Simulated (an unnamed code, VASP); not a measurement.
Ge: VASP beside the unnamed code

POSCAR

```
Ge
1.0
    0.0000000000      2.9503484526      2.9503484526
    2.9503484526      0.0000000000      2.9503484526
    2.9503484526      2.9503484526      0.0000000000
Ge
2
Direct
    0.0000000000      0.0000000000      0.0000000000
    0.2500000000      0.2500000000      0.2500000000
```

Contents of INCAR.step1:

```
PREC = Accurate
ENCUT = 520
EDIFF = 1E-5
ISMEAR = -1
SIGMA = 0.02
LREAL = F
LASPH = T
NELM = 80
ALGO = Normal
ISIF = 2
LWAVE = T
LCHARG = F
NBANDS = 21
GGA = PE
KPAR = 2
```

The input INCAR.step2:

```
PREC = Accurate
ENCUT = 520
EDIFF = 1E-6
ISMEAR = -1
SIGMA = 0.02
LREAL = F
LASPH = T
NELM = 80
ALGO = Normal
ISIF = 2
LWAVE = F
LCHARG = F
GGA = PE
LHFCALC = T
HFSCREEN = 0.2079
PRECFOCK = Normal
NBANDS = 21
ISTART = 1
KPAR = 2
```

File KPOINTS:

```
regular mesh
0
Gamma
  6 6 6
```

Input for the unnamed code:

```yaml
crystal:
  lattice:
    - [0.0, 2.9503484526, 2.9503484526]
    - [2.9503484526, 0.0, 2.9503484526]
    - [2.9503484526, 2.9503484526, 0.0]
  atoms:
    - { symbol: Ge, position: [0.0, 0.0, 0.0] }
    - { symbol: Ge, position: [0.25, 0.25, 0.25] }
kpoints:
  mp_grid: { grid: [6, 6, 6] }
  band_path:
    path:
      - [0.0, 0.0, 0.0]
      - [0.5, 0.0, 0.5]
      - [0.625, 0.25, 0.625]
      - [0.375, 0.375, 0.75]
      - [0.5, 0.5, 0.5]
      - [0.5, 0.25, 0.75]
      - [0.0, 0.0, 0.5]
    npoints: 1
hamiltonian:
  xc: hse06
scf:
  occupations: { method: fermi_dirac, width: 0.02 }
  n_extra_bands: 4
output:
  forces: true
  stress: true
  eigenvalues: true
```

Change from the starting cell: hydrostatic strain +4.0%.

Alike in both runs: task single point; functional HSE06; k mesh 6 × 6 × 6; occupations fermi-dirac, width 0.02 eV; no spin polarisation.

|  | VASP | unnamed code |
| --- | --- | --- |
| version | VASP 6.6.1 | unnamed code |
| potentials or method | VASP PAW PBE potentials, release 64 (Ge_d) | plane waves, PAW |
| plane-wave cutoff (eV) | 520 | 420 |
| valence electrons in the cell | 28 | 28 |

|  | VASP | unnamed code | unnamed code less VASP |
| --- | --- | --- | --- |
| pressure (GPa) | -6.0 | -6.0 | -0.04 |

The unnamed code's warnings: filled band counts differ across k points, stress exchange threshold loose, stress scf threshold loose.

Run times:

|  | VASP | unnamed code |
| --- | --- | --- |
| wall time | not given | 32 s |
| run on | 2 cores (one MPI rank each) | 2 threads |
| processor | Intel Xeon Platinum 8488C (Sapphire Rapids) | AMD EPYC 7R13 (Zen 3) |
| GPUs | none | 1 NVIDIA H100 GPU |
| launch command | `mpirun -np 2 vasp_std > vasp.out` | not recorded |

Each run was timed once on a shared host, so it is rough. A time includes anything else that the run computed. The unnamed code was a development build.
